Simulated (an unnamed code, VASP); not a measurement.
**Two plane-wave programs on Ga2O3**

```
CELL_PARAMETERS angstrom
2.52872 1.45996 4.54104
-2.52872 1.45996 4.54104
0.00000 -2.91992 4.54104
ATOMIC_POSITIONS crystal
Ga 0.25663 0.38246 0.42852
Ga 0.14413 0.14413 0.14413
Ga 0.64413 0.64413 0.64413
Ga 0.85587 0.85587 0.85587
O 0.55317 0.94683 0.25000
O 0.25000 0.55317 0.94683
O 0.94683 0.25000 0.55317
O 0.44683 0.05317 0.75000
O 0.75000 0.44683 0.05317
O 0.05317 0.75000 0.44683
```

Alike in both runs: task single point; functional PBE; k mesh 6 × 6 × 6; occupations gaussian, width 0.05 eV; no spin polarisation.

|  | VASP | unnamed code |
| --- | --- | --- |
| version | VASP 6.6.1 | unnamed code |
| potentials or method | VASP PAW PBE potentials, release 64 (Ga_d, O) | scalar-relativistic, plane waves, PAW |
| plane-wave cutoff (eV) | 520 | 420 |
| valence electrons in the cell | 88 | 88 |

|  | VASP | unnamed code | unnamed code less VASP |
| --- | --- | --- | --- |
| gap on the k mesh at the Fermi level (eV) | 2.02 | 2.03 | +0.011 |
| least direct gap on the mesh (eV) | 2.06 | 2.08 | +0.011 |
| pressure (GPa) | 7.6 | 6.8 | -0.74 |
| traceless stress, the component that is largest in VASP (GPa) | -5.77 | -5.82 | -0.050 |
| rms of the force components (eV/Å) | 1.739 | 1.748 | +0.0093 |

Atom by atom the forces differ by 0.025 eV/Å (rms over components). With one functional, cell and mesh, what is left measures potentials, basis and numerics.

Time and hardware:

- unnamed code: 55 s of wall time on 2 threads of an Intel Xeon at 2.5 GHz (Skylake/Cascade Lake), started by `dft run input.yaml --threads 2 --pin off --max-ram 5120MiB --backend cpu --events-out ev --progress --plain --runs-dir out`.

Each time is that of a single run on a shared host, so it is rough. A run may also have computed things that aren't shown. The unnamed code was a development build. These times show the scale of the cost.
